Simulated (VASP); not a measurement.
ZnBrF, a slab with vacuum:

```
CELL_PARAMETERS angstrom
3.36889 0.00000 0.00000
-1.68444 2.91754 0.00000
0.00000 0.00000 28.95117
ATOMIC_POSITIONS crystal
Zn 0.33333 0.66667 0.31861
F 0.66667 0.33333 0.35445
Br 0.66667 0.33333 0.25954
```

Base run:

```yaml
Program: VASP 6.6.1
Functional: r2SCAN
Potentials_or_basis: VASP PAW PBE potentials, release 64 (Zn, F, Br)
Cutoff: 520 eV
k_mesh: 12 × 12 × 1
Occupations: gaussian, width 0.01 eV
Spin: no spin polarisation
```

Its results: band gap on the k mesh 1.66 eV; largest force 0.042 eV/Å.

Q: The run is repeated on the same cell with these changes: functional from r2SCAN to LDA; potentials or basis from VASP PAW PBE potentials, release 64 (Zn, F, Br) to VASP PAW LDA potentials, release 64 (Zn, F, Br). What comes out?

A: Band gap on the k mesh 1.03 eV; largest force 0.328 eV/Å.

Caveats: the PAW data sets were made with another functional, which shifts forces and pressure a little (at least some runs).

A k mesh can miss the band edges.

Wall-clock times with 3 atoms in the input: LDA single point, 3.3 min; r2SCAN single point, 19 min. They ran on one MPI rank of Intel Xeon Platinum 8259CL (Skylake/Cascade Lake). Each time covers all that its run computed. The hosts were shared with other jobs, which can slow a run.
